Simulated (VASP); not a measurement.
Here is a VASP 6.6.1 calculation.

Contents of INCAR:

```
PREC = Accurate ; ENCUT = 600
EDIFF = 1E-6 ; ISMEAR = 0
SIGMA = 0.01 ; LREAL = False
LASPH = True ; NELM = 120
ALGO = Normal ; ISIF = 2
LWAVE = False ; LCHARG = True
GGA = PE ; LELF = True
LVHAR = True ; NBANDS = 11
GGA_COMPAT = False
```

KPOINTS

```
regular mesh
0
Gamma
  10 10 10
```

Contents of POSCAR:

```
C
1.0
    0.0000000000      1.7679449668      1.7900816103
    1.7679449668      0.0000000000      1.7900816103
    1.7679449668      1.7679449668      0.0000000000
C
2
Direct
    0.0000000000      0.0000000000      0.0000000000
    0.2500000000      0.2500000000      0.2500000000
```

Potentials or basis: VASP PAW PBE potentials, release 64 (C).

The run is started by

```sh
$ cat potpaw_PBE.64/C/POTCAR > POTCAR
$ mpirun -np 1 vasp_std > vasp.out
```

Question: Estimate the band gap on the k mesh.

Answer: 4.04 eV (least direct gap 5.51 eV).

Question: Predict the pressure.

Answer: 8.0 GPa.

Stress tensor (GPa, compression positive):
```
11.92  0.00  0.00
 0.00 11.92  0.00
 0.00  0.00  0.02
```

Caveat: the stress differs along the axes, from 0 to 12 GPa. A k mesh can miss the band edges.

Cost: the PBE single point behind this (2 atoms in its input) took 12 s of wall time on one MPI rank of Intel Xeon 8481C. The host was shared with other jobs, which can slow a run.
